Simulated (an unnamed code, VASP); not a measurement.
**TePb: VASP beside the unnamed code**

```
CELL_PARAMETERS angstrom
0.04388 3.27904 3.27904
3.27904 0.04388 3.27904
3.27904 3.27904 0.04388
ATOMIC_POSITIONS crystal
Pb 0.00000 0.00000 0.00000
Te 0.50000 0.50000 0.50000
```

Change from the starting cell: epitaxial_111 strain -1.0%.

Alike in both runs: task single point; functional r2SCAN; k mesh 8 × 8 × 8; no spin polarisation.

|  | VASP | unnamed code |
| --- | --- | --- |
| version | VASP 6.6.1 | unnamed code |
| potentials or method | VASP PAW PBE potentials, release 64 (Pb_d, Te) | plane waves, PAW |
| plane-wave cutoff (eV) | 520 | 500 |
| occupations | gaussian, width 0.01 eV | fixed |
| valence electrons in the cell | 20 | 30 |

|  | VASP | unnamed code | unnamed code less VASP |
| --- | --- | --- | --- |
| gap on the k mesh at the Fermi level (eV) | 0.93 | 0.93 | -0.003 |
| pressure (GPa) | 0.4 | 0.4 | +0.01 |
| traceless stress, the component that is largest in VASP (GPa) | -0.21 | -0.21 | 0.000 |

VASP's potentials were made for PBE, not for r2SCAN. VASP's potentials hold 20 valence electrons a cell and the unnamed code's 30, so a difference there can come from the potentials and not from the codes.

Spin-orbit coupling is off throughout.

Cost of the runs:

- unnamed code: 4.8 s of wall time on 2 threads of an AMD EPYC 7R13 (Zen 3), started by `dft run input.yaml --threads 2 --pin off --max-ram 18432MiB --backend cpu --events-out ev --progress --plain --runs-dir out`.

Each time is that of a single run on a host shared with other jobs, which can slow it. A time includes anything else that the run computed. The unnamed code was a development build. These times show the scale of the cost.
